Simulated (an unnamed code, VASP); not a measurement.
**One calculation of GaN, two programs**

INCAR

```
  ALGO = Normal
  EDIFF = 1E-7
  EDIFFG = -0.04
  ENCUT = 600
  GGA = PE
  IBRION = 2
  ISIF = 3
  ISMEAR = 0
  LASPH = T
  LCHARG = F
  LREAL = F
  LWAVE = F
  NELM = 60
  NSW = 90
  PREC = Accurate
  SIGMA = 0.1
```

Contents of KPOINTS:

```
k-points
0
Gamma
  4 4 4
```

File POSCAR:

```
GaN
1.0
   -3.5402888700      3.5402888700      2.5033604200
    3.5402888700     -3.5402888700      2.5033604200
    3.5402888700      3.5402888700     -2.5033604200
Ga N
4 4
Direct
    0.2500001200      0.1250000000      0.6250001200
    0.4999998800      0.6250000000      0.3749998800
    0.8750000000      0.5000001200      0.1250001200
    0.3750000000      0.7499998800      0.8749998800
    0.8750000000      0.7499998800      0.3749998800
    0.3750000000      0.5000001200      0.6250001200
    0.2500001200      0.6250000000      0.1250001200
    0.4999998800      0.1250000000      0.8749998800
```

Input for the unnamed code:

```yaml
crystal:
  lattice:
    - [-3.54028887, 3.54028887, 2.50336042]
    - [3.54028887, -3.54028887, 2.50336042]
    - [3.54028887, 3.54028887, -2.50336042]
  atoms:
    - { symbol: Ga, position: [0.25000012, 0.125, 0.62500012] }
    - { symbol: Ga, position: [0.49999988, 0.625, 0.37499988] }
    - { symbol: Ga, position: [0.875, 0.50000012, 0.12500012] }
    - { symbol: Ga, position: [0.375, 0.74999988, 0.87499988] }
    - { symbol: "N", position: [0.875, 0.74999988, 0.37499988] }
    - { symbol: "N", position: [0.375, 0.50000012, 0.62500012] }
    - { symbol: "N", position: [0.25000012, 0.625, 0.12500012] }
    - { symbol: "N", position: [0.49999988, 0.125, 0.87499988] }
basis:
  ecutwfc: 420
kpoints:
  mp_grid: { grid: [4, 4, 4] }
hamiltonian:
  xc: pbe
scf:
  occupations: { method: gaussian, width: 0.1 }
  lower_state_search: "off"
output:
  forces: true
  stress: true
  eigenvalues: true
relax:
  adjacent_minimum: "off"
  f_tol: 0.04
  max_steps: 70
  cell: { stress_tol: 0.4 }
```

Alike in both runs: task relaxation of cell and atoms; functional PBE; k mesh 4 × 4 × 4; occupations gaussian, width 0.1 eV; no spin polarisation.

|  | VASP | unnamed code |
| --- | --- | --- |
| version | VASP 6.6.1 | unnamed code |
| potentials or method | VASP PAW PBE potentials, release 64 (Ga_d, N), cutoff 600 eV | scalar-relativistic, plane waves, PAW |
| valence electrons in the cell | 72 | 72 |

|  | VASP | unnamed code | unnamed code less VASP |
| --- | --- | --- | --- |
| gap on the k mesh at the Fermi level, each at its own relaxed structure (eV) | 1.29 | 1.30 | +0.004 |
| relaxed volume (Å³/atom) | 18.16 | 18.11 | -0.057 |
| relaxed length of the cell vector where the two differ most in proportion (Å) | 5.856 | 5.813 | -0.0432 |

Noted on VASP's run: the volume moved by over 15 %.

Cost of the runs:

- unnamed code: 79 s of wall time on 1 thread of an Arm Neoverse V1, started by `dft run input.yaml --threads 1 --pin off --max-ram 2560MiB --backend cpu --events-out ev --progress --plain --runs-dir out`.

Each time is that of a single run on a host shared with other jobs, which can slow it. The unnamed code's time covers its whole relaxation, of 9 steps. The unnamed code was a development build.
